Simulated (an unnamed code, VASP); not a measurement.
**CrO2 in VASP and in the unnamed code**

```
CELL_PARAMETERS angstrom
4.44417 0.00000 0.00000
0.00000 4.44417 0.00000
0.00000 0.00000 2.92088
ATOMIC_POSITIONS crystal
Cr 0.00000 0.00000 0.00000
Cr 0.50000 0.50000 0.50000
O 0.30359 0.30359 0.00000
O 0.19641 0.80359 0.50000
O 0.69641 0.69641 0.00000
O 0.80359 0.19641 0.50000
```

Alike in both runs: functional PBE; k mesh 8 × 8 × 12; occupations gaussian, width 0.1 eV; collinear spin.

The unnamed code relaxed the structure, and its values are those at the end. VASP's run is a single point on that final structure, the one shown.

|  | VASP | unnamed code |
| --- | --- | --- |
| version | VASP 6.6.1 | unnamed code |
| potentials or method | VASP PAW PBE potentials, release 64 (Cr_sv, O) | scalar-relativistic, plane waves, PAW |
| plane-wave cutoff (eV) | 600 | 600 |
| valence electrons in the cell | 52 | 52 |

```tsv
	VASP	unnamed code	unnamed code less VASP
gap on the k mesh at the Fermi level (eV)	none	none	-
rms of the force components (eV/Å)	0.003	0.000	-0.0029
net moment per atom (μB)	0.67	0.67	0.000
size of the moment on the site where the two differ most (μB)	1.95	1.75	-0.203
```

Site moments also hang on the region over which each program counts them. A gap of «none» marks a metal or a gap that the smearing closes.

How long it took:

- unnamed code: 285 s of wall time on 1 thread of an Intel Xeon Platinum 8259CL (Skylake/Cascade Lake), started by `dft run input.yaml --threads 1 --pin off --max-ram 3072MiB --backend cpu --events-out ev --progress --plain --runs-dir out`.

Each run was timed once on a shared host, so it is rough. The unnamed code's time covers its whole relaxation, of 6 steps. The unnamed code was a development build. These times show the scale of the cost.
